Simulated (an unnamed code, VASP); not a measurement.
## Two plane-wave programs on KScSe2

Contents of INCAR:

```
PREC = Accurate ; ENCUT = 520
EDIFF = 1E-6 ; ISMEAR = 0
SIGMA = 0.01 ; LREAL = F
LASPH = T ; NELM = 100
ALGO = Normal ; ISIF = 2
LWAVE = F ; LCHARG = F
GGA = PE ; NBANDS = 42
```

Contents of KPOINTS:

```
regular mesh
0
Gamma
  6 6 2
```

POSCAR

```
KScSe2
1.0
    4.1572228805      0.0000000000      0.0000000000
    0.0000000000      4.1572228805      0.0000000000
    0.0000000000      0.0000000000     12.1888251947
K Se Sc
2 4 2
Direct
    0.5000000000      0.0000000000      0.8865522386
    0.0000000000      0.5000000000      0.1134477614
    0.5000000000      0.0000000000      0.1768814500
    0.0000000000      0.5000000000      0.3986537621
    0.5000000000      0.0000000000      0.6013462379
    0.0000000000      0.5000000000      0.8231185500
    0.5000000000      0.0000000000      0.3757825648
    0.0000000000      0.5000000000      0.6242174352
```

Input for the unnamed code:

```yaml
crystal:
  lattice:
    - [4.1572228805, 0.0, 0.0]
    - [0.0, 4.1572228805, 0.0]
    - [0.0, 0.0, 12.1888251947]
  atoms:
    - { symbol: K, position: [0.5, 0.0, 0.8865522386] }
    - { symbol: Se, position: [0.5, 0.0, 0.17688145] }
    - { symbol: K, position: [0.0, 0.5, 0.1134477614] }
    - { symbol: Se, position: [0.0, 0.5, 0.3986537621] }
    - { symbol: Sc, position: [0.5, 0.0, 0.3757825648] }
    - { symbol: Se, position: [0.5, 0.0, 0.6013462379] }
    - { symbol: Sc, position: [0.0, 0.5, 0.6242174352] }
    - { symbol: Se, position: [0.0, 0.5, 0.82311855] }
kpoints:
  mp_grid: { grid: [6, 6, 2] }
hamiltonian:
  xc: pbe
scf:
  occupations: { method: fixed }
  n_extra_bands: 6
output:
  forces: true
  stress: true
  eigenvalues: true
```

Alike in both runs: task single point; functional PBE; k mesh 6 × 6 × 2; no spin polarisation.

|  | VASP | unnamed code |
| --- | --- | --- |
| version | VASP 6.6.1 | unnamed code |
| potentials or method | VASP PAW PBE potentials, release 64 (K_sv, Se, Sc_sv) | plane waves, PAW |
| plane-wave cutoff (eV) | 520 | 420 |
| occupations | gaussian, width 0.01 eV | fixed |
| valence electrons in the cell | 64 | 104 |

|  | VASP | unnamed code | unnamed code less VASP |
| --- | --- | --- | --- |
| gap on the k mesh at the Fermi level (eV) | 0.36 | 0.37 | +0.010 |
| pressure (GPa) | 1.6 | 1.5 | -0.16 |
| rms of the force components (eV/Å) | 0.091 | 0.080 | -0.0106 |

VASP's potentials hold 64 valence electrons a cell and the unnamed code's 104, so a difference there can come from the potentials and not from the codes.

Cost of the runs:

|  | unnamed code | VASP |
| --- | --- | --- |
| wall time | 9.3 s | not given |
| run on | 2 threads | 1 core |
| processor | Arm Neoverse V1 | Intel Xeon 6975P-C (Granite Rapids) |
| launch command | `dft run input.yaml --threads 2 --pin off --max-ram 3686MiB --backend cpu --events-out ev --progress --plain --runs-dir out` | `mpirun -np 1 vasp_std > vasp.out` |

Each time is that of a single run on a shared host, so it is rough. A time includes anything else that the run computed. The unnamed code was a development build.
